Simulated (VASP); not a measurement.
# Ag in VASP: single point with PBE

Aim: the single point of Ag with PBE.

Program: VASP 6.6.1. These are calculated values, not measurements. Logs are shortened: lines on timing, memory, paths and dates and some standing lists are left out, and cuts for length are marked.

**1. The cell of the first run**

The cell holds a slab with vacuum, 28 atoms: a = 8.803 Å, b = 8.803 Å, c = 16.150 Å, α = 90.00°, β = 90.00°, γ = 90.00°.

**2. Single point, PBE**

Contents of INCAR:

```
ALGO = Normal ; EDIFF = 1E-6
ENCUT = 520 ; GGA = PE
ISIF = 2 ; ISMEAR = 0
LASPH = T ; LCHARG = T
LELF = T ; LREAL = Auto
LUSENCCL = F ; LVHAR = T
LWAVE = F ; NBANDS = 174
NELM = 60 ; PREC = Accurate
SIGMA = 0.1
```

Contents of KPOINTS:

```
k-points
0
Gamma
  3 3 1
```

Contents of POSCAR:

```
Ag
1.0
    8.8034794258      0.0000000000      0.0000000000
    0.0000000000      8.8034794258      0.0000000000
    0.0000000000      0.0000000000     16.1500000000
Ag
28
Direct
    0.0000000000      0.0000000000      0.3715170279
    0.3333333172      0.0000000000      0.3715170279
    0.6666666344      0.0000000000      0.3715170279
    0.0000000000      0.3333333172      0.3715170279
    0.3333333172      0.3333333172      0.3715170279
    0.6666666344      0.3333333172      0.3715170279
    0.0000000000      0.6666666344      0.3715170279
    0.3333333172      0.6666666344      0.3715170279
    0.6666666344      0.6666666344      0.3715170279
    0.1665535783      0.1666670562      0.4963663158
    0.5001078309      0.1666670562      0.4963661300
    0.8333309644      0.1666668290      0.4988713932
    0.1665249533      0.4986707855      0.4964227245
    0.5001406588      0.4986705583      0.4964231579
    0.8333325547      0.4985344757      0.4980633437
    0.1665255212      0.8346633921      0.4964234056
    0.5001402045      0.8346637329      0.4964238390
    0.8333325547      0.8347960669      0.4980621053
    0.0020414656      0.0013241355      0.6251055108
    0.3333296823     -0.0059761598      0.6221711455
    0.6646158544      0.0013266346      0.6251059443
    0.0020443053      0.3320065691      0.6251072446
    0.3333296823      0.3393158381      0.6221702167
    0.6646129010      0.3320041836      0.6251077399
    0.0012313313      0.6666651577      0.6215252632
    0.3333345667      0.6666687927      0.6221831579
    0.6654373477      0.6666651577      0.6215252012
    0.3333354754      0.1666854580      0.7595108359
```

Potentials or basis: VASP PAW PBE potentials, release 64 (Ag).

Run with:

```
$ cat potpaw_PBE.64/Ag/POTCAR > POTCAR
$ mpirun -np 1 vasp_std > vasp.out
```

OUTCAR:

```text
EDIFF = 1E-6
   ENCUT = 520
   GGA = PE
   ISIF = 2
   ISMEAR = 0
   LASPH = T
   LREAL = Auto
   NELM = 60
   PREC = Accurate

 ion  position               nearest neighbor table
   1  0.000  0.000  0.372-  16 2.89  10 2.89  18 2.91  12 2.92   2 2.93   4 2.93   3 2.93   7 2.93

   2  0.333  0.000  0.372-  17 2.89  16 2.89  11 2.89  10 2.89   3 2.93   5 2.93   1 2.93   8 2.93

   3  0.667  0.000  0.372-  17 2.89  11 2.89  18 2.91  12 2.92   2 2.93   6 2.93   1 2.93   9 2.93

   4  0.000  0.333  0.372-  13 2.89  10 2.89  15 2.91  12 2.92   5 2.93   7 2.93   1 2.93   6 2.93

   5  0.333  0.333  0.372-  14 2.89  13 2.89  11 2.89  10 2.89   2 2.93   4 2.93   6 2.93   8 2.93

   6  0.667  0.333  0.372-  14 2.89  11 2.89  15 2.91  12 2.92   5 2.93   9 2.93   3 2.93   4 2.93
[... 37 lines left out ...]
  25  0.001  0.667  0.622-  15 2.89  18 2.89  13 2.90  16 2.90  26 2.92  22 2.95  19 2.95  27 2.96

  26  0.333  0.667  0.622-  23 2.88  20 2.88  17 2.91  16 2.91  14 2.91  13 2.91  27 2.92  25 2.92

  27  0.665  0.667  0.622-  15 2.89  18 2.89  14 2.90  17 2.90  26 2.92  24 2.95  21 2.95  25 2.96

  28  0.333  0.167  0.760-  23 2.69  20 2.69

  LATTYP: Found a simple tetragonal cell.
 ALAT       =     8.8034794258
 C/A-ratio  =     1.8345019303

  Lattice vectors:

 A1 = (   8.8034794258,   0.0000000000,   0.0000000000)
 A2 = (   0.0000000000,   8.8034794258,   0.0000000000)
 A3 = (   0.0000000000,   0.0000000000,  16.1500000000)

Analysis of symmetry for initial positions (statically):
=====================================================================
 Subroutine PRICEL returns:
 Original cell was already a primitive cell.

 Routine SETGRP: Setting up the symmetry group for a
 simple tetragonal supercell.

 Subroutine GETGRP returns: Found  2 space group operations
 (whereof  1 operations were pure point group operations)
 out of a pool of 16 trial point group operations.

The static configuration has the point symmetry C_1 .
 The point group associated with its full space group is C_1h.

Analysis of symmetry for dynamics (positions and initial velocities):
=====================================================================
 Subroutine PRICEL returns:
 Original cell was already a primitive cell.

 Routine SETGRP: Setting up the symmetry group for a
 simple tetragonal supercell.

 Subroutine GETGRP returns: Found  2 space group operations
 (whereof  1 operations were pure point group operations)
 out of a pool of 16 trial point group operations.

The dynamic configuration has the point symmetry C_1 .
 The point group associated with its full space group is C_1h.

 Subroutine INISYM returns: Found  2 space group operations
 (whereof  1 operations are pure point group operations),
 and found     1 'primitive' translations

----------------------------------------------------------------------------------------

                                     Primitive cell

  volume of cell :    1251.6452

  direct lattice vectors                    reciprocal lattice vectors
     8.803479426  0.000000000  0.000000000     0.113591451  0.000000000  0.000000000
     0.000000000  8.803479426  0.000000000     0.000000000  0.113591451  0.000000000
     0.000000000  0.000000000 16.150000000     0.000000000  0.000000000  0.061919505

  length of vectors
     8.803479426  8.803479426 16.150000000     0.113591451  0.113591451  0.061919505

  position of ions in fractional coordinates (direct lattice)
     0.000000000  0.000000000  0.371517028
     0.333333317  0.000000000  0.371517028
     0.666666634  0.000000000  0.371517028
     0.000000000  0.333333317  0.371517028
     0.333333317  0.333333317  0.371517028
     0.666666634  0.333333317  0.371517028
[... 20 lines left out ...]
     0.665437348  0.666665158  0.621525201
     0.333335475  0.166685458  0.759510836

  ion indices of the primitive-cell ions
   primitive index   ion index
                 1           1
                 2           2
                 3           3
                 4           4
                 5           5
                 6           6
[... 20 lines left out ...]
                27          27
                28          28

----------------------------------------------------------------------------------------

 KPOINTS: k-points

Automatic generation of k-mesh.
 Grid dimensions read from file:
 generate k-points for:    3    3    1

 Generating k-lattice:

  Cartesian coordinates                     Fractional coordinates (reciprocal lattice)
     0.037863817  0.000000000  0.000000000     0.333333333  0.000000000  0.000000000
     0.000000000  0.037863817  0.000000000     0.000000000  0.333333333  0.000000000
     0.000000000  0.000000000  0.061919505     0.000000000  0.000000000  1.000000000

  Length of vectors
     0.037863817  0.037863817  0.061919505

  Shift w.r.t. Gamma in fractional coordinates (k-lattice)
     0.000000000  0.000000000  0.000000000

 Subroutine IBZKPT returns following result:
 ===========================================

 Found      4 irreducible k-points:

 Following reciprocal coordinates:
            Coordinates               Weight
  0.000000  0.000000  0.000000      1.000000
  0.333333  0.000000  0.000000      2.000000
  0.000000  0.333333  0.000000      2.000000
  0.333333  0.333333  0.000000      4.000000
   k-points           NKPTS =      4   k-points in BZ     NKDIM =      4   number of bands    NBANDS=    174
   number of dos      NEDOS =    301   number of ions     NIONS =     28
   total plane-waves  NPLWV = 588000
   dimension x,y,z NGX =    70 NGY =   70 NGZ =  120
   dimension x,y,z NGXF=   140 NGYF=  140 NGZF=  240
   ions per type =              28
   NGX,Y,Z   is equivalent  to a cutoff of  13.22, 13.22, 12.35 a.u.
   NGXF,Y,Z  is equivalent  to a cutoff of  26.44, 26.44, 24.71 a.u.
 SYSTEM =  unknown system
   PREC   = accura    normal or accurate (medium, high low for compatibility)
   ISTART =      0    job   : 0-new  1-cont  2-samecut
   ICHARG =      2    charge: 1-file 2-atom 10-const
   ISPIN  =      1    spin polarized calculation?
   LNONCOLLINEAR =      F non collinear calculations
   LSORBIT =      F    spin-orbit coupling
   LASPH  =      T    aspherical Exc in radial PAW
   ENCUT  =  520.0 eV  38.22 Ry    6.18 a.u.  16.37 16.37 30.03*2*pi/ulx,y,z
   NELM   =     60;   NELMIN=  2; NELMDL= -5     # of ELM steps
   EDIFF  = 0.1E-05   stopping-criterion for ELM
   LREAL  =      T    real-space projection
   EDIFFG = 0.1E-04   stopping-criterion for IOM
   NSW    =      0    number of steps for IOM
   IBRION =     -1    ionic relax: 0-MD 1-quasi-New 2-CG
   NFREE  =      0    steps in history (QN), initial steepest desc. (CG)
   ISIF   =      2    stress and relaxation
   ISYM   =      2    0-nonsym 1-usesym 2-fastsym
   POTIM  = 0.5000    time-step for ionic-motion
   TEBEG  =    0.0;   TEEND  =   0.0 temperature during run
   PSTRESS=    0.0 pullay stress
   NELECT =     308.0000    total number of electrons
   NUPDOWN=      -1.0000    fix difference up-down
   EMIN   =  10.00;   EMAX   =-10.00  energy-range for DOS
   EFERMI =   0.00;   METHOD = LEGACY
   ISMEAR =     0;   SIGMA  =   0.10  broadening in eV -4-tet -1-fermi 0-gaus
   EFERMI_NEDOS =   21; number of points for ismear=-14 and -15
   IALGO  =     38    algorithm
   IMIX   =      4    mixing-type and parameters
     AMIX     =   0.40;   BMIX     =  1.00
     AMIX_MAG =   1.60;   BMIX_MAG =  1.00
  volume/ion in A,a.u.               =      44.70       301.66
  Fermi-wavevector in a.u.,A,eV,Ry     =   1.025883  1.938638 14.319271  1.052437
  Thomas-Fermi vector in A             =   2.159747
   LORBIT       =      0    0 simple, 1 ext, 2 COOP (PROOUT), +10 PAW based schemes
   GGA     = PE    functional components
   LHFCALC =     F    Hartree Fock is set to
   AEXX    =    0.0000 exact exchange contribution
   IVDW    =     0    specifies the selected vdW correction
   LEPSILON=     F    determine dielectric tensor
   LRPA    =     F    only Hartree local field effects (RPA)
 non-spin polarized calculation
 Gauss-broadening in eV      SIGMA  =   0.10
  energy-cutoff  :      520.00
  volume of cell :     1251.65
 maximum number of plane-waves:     33721
 NGX is ok and might be reduce to    70

 number of electron     307.9999978 magnetization

 Free energy of the ion-electron system (eV)
  ---------------------------------------------------
  ext. energy  EPLUGINS =         0.00000000
  ---------------------------------------------------
  free energy    TOTEN  =       -67.50941259 eV

  energy without entropy =      -67.48817645  energy(sigma->0) =      -67.49879452

 E-fermi :   0.6824     XC(G=0):  -5.8618

 val. band max:        0.6392268130   @ k =   0.3333   0.0000   0.0000
 cond. band min:       0.8575111730   @ k =   0.3333   0.0000   0.0000
 fundamental gap:      0.2182843600
 Fermi energy:         0.6824365833

 k-point     1 :       0.0000    0.0000    0.0000
  band No.  band energies     occupation
      1      -6.0798      2.00000
      2      -5.1781      2.00000
      3      -5.1696      2.00000
      4      -5.1637      2.00000
      5      -5.1499      2.00000
      6      -5.1336      2.00000
[... 158 lines left out ...]
    165       2.9398      0.00000
    166       3.8983      0.00000

 k-point     2 :       0.3333    0.0000    0.0000
  band No.  band energies     occupation
      1      -5.8598      2.00000
      2      -5.3788      2.00000
      3      -5.1198      2.00000
      4      -5.1177      2.00000
      5      -5.0625      2.00000
      6      -5.0040      2.00000
[... 158 lines left out ...]
    165       3.2464      0.00000
    166       3.2877      0.00000

 k-point     3 :       0.0000    0.3333    0.0000
  band No.  band energies     occupation
      1      -5.8593      2.00000
      2      -5.3822      2.00000
      3      -5.1296      2.00000
      4      -5.0980      2.00000
      5      -5.0495      2.00000
      6      -5.0024      2.00000
[... 158 lines left out ...]
    165       3.1935      0.00000
    166       3.2757      0.00000

 k-point     4 :       0.3333    0.3333    0.0000
  band No.  band energies     occupation
      1      -5.6382      2.00000
      2      -5.1994      2.00000
      3      -5.1699      2.00000
      4      -5.1611      2.00000
      5      -5.0208      2.00000
      6      -4.9776      2.00000
[... 158 lines left out ...]
    165       2.5772      0.00000
    166       2.5806      0.00000
 [bands above 166 left out]

------------------------ aborting loop because EDIFF is reached ----------------------------------------

  FORCE on cell =-STRESS in cart. coord.  units (eV):
  Direction    XX          YY          ZZ          XY          YZ          ZX
  --------------------------------------------------------------------------------------
  -------------------------------------------------------------------------------------
  Total       -9.3121397     -8.0496719     -0.5242653      0.0000000     -0.0037082      0.0000000
  in kB      -11.9200707    -10.3040399     -0.6710896      0.0000000     -0.0047467      0.0000000
  external PRESSURE =      -7.6317334 kB  Pullay stress =       0.0000000 kB

 VOLUME and BASIS-vectors are now :
 -----------------------------------------------------------------------------
  energy-cutoff  :      520.00
  volume of cell :     1251.65
      direct lattice vectors                 reciprocal lattice vectors
     8.803479426  0.000000000  0.000000000     0.113591451  0.000000000  0.000000000
     0.000000000  8.803479426  0.000000000     0.000000000  0.113591451  0.000000000
     0.000000000  0.000000000 16.150000000     0.000000000  0.000000000  0.061919505

 POSITION                                       TOTAL-FORCE (eV/Angst)
 -----------------------------------------------------------------------------------
      0.00000      0.00000      6.00000        -0.008750     -0.000206      0.006416
      2.93449      0.00000      6.00000        -0.000000     -0.004050     -0.034817
      5.86899      0.00000      6.00000         0.008750     -0.000206      0.006416
      0.00000      2.93449      6.00000        -0.009986     -0.002036      0.007546
      2.93449      2.93449      6.00000        -0.000000      0.000565     -0.036189
      5.86899      2.93449      6.00000         0.009986     -0.002036      0.007546
[... 20 lines left out ...]
      5.85816      5.86897     10.03763         0.002098      0.001852     -0.004005
      2.93451      1.46741     12.26610        -0.000000     -0.000293      0.006352
 -----------------------------------------------------------------------------------
    total drift:                                0.076584      0.009085     -0.014999

  FREE ENERGIE OF THE ION-ELECTRON SYSTEM (eV)
  ---------------------------------------------------
  free  energy   TOTEN  =       -67.5094125948 eV

  energy  without entropy=      -67.4881764503  energy(sigma->0) =      -67.49879452
```

It took 4 min on 1 × NVIDIA H100 80GB with 1 thread of AMD EPYC 7R13 (Zen 3), shared host; peak memory 2.1 GiB.

Results:

```yaml
Free_energy: -67.5094 eV
Largest_force: 0.056 eV/Å
Band_gap_on_the_k_mesh: zero (bands 154 and 155 overlap by 1.12 eV)
```

Forces in eV/Å, atoms in the order of the input:
```
Ag  -0.009  0.000  0.006
Ag   0.000 -0.004 -0.035
Ag   0.009  0.000  0.006
Ag  -0.010 -0.002  0.008
Ag   0.000  0.001 -0.036
Ag   0.010 -0.002  0.008
Ag  -0.015  0.001  0.054
Ag   0.000  0.003 -0.019
Ag   0.015  0.001  0.054
Ag   0.004  0.002  0.000
Ag  -0.004  0.002  0.000
Ag   0.000  0.000 -0.004
Ag   0.002 -0.001  0.002
Ag  -0.002 -0.001  0.002
Ag   0.000 -0.001 -0.002
Ag   0.004  0.001  0.003
Ag  -0.004  0.001  0.003
Ag   0.000 -0.001 -0.001
Ag  -0.003 -0.004 -0.005
Ag   0.000 -0.007 -0.010
Ag   0.003 -0.004 -0.005
Ag  -0.002  0.002 -0.006
Ag   0.000  0.009 -0.012
Ag   0.002  0.002 -0.006
Ag  -0.002  0.002 -0.004
Ag   0.000  0.002 -0.005
Ag   0.002  0.002 -0.004
Ag   0.000  0.000  0.006
```

Levels at points of the mesh, in eV from the Fermi level:
```tsv
k point	band 152	band 153	band 154	band 155	band 156	band 157	band 158	band 159
(0.00, 0.00, 0.00)	-1.16	-1.15	-1.15	-0.89	0.31	0.93	0.94	0.97
```

Caveat: there is no dipole correction, which matters where the two faces differ.

The gap in the log of VASP goes by the Fermi energy; the results here count the filled bands.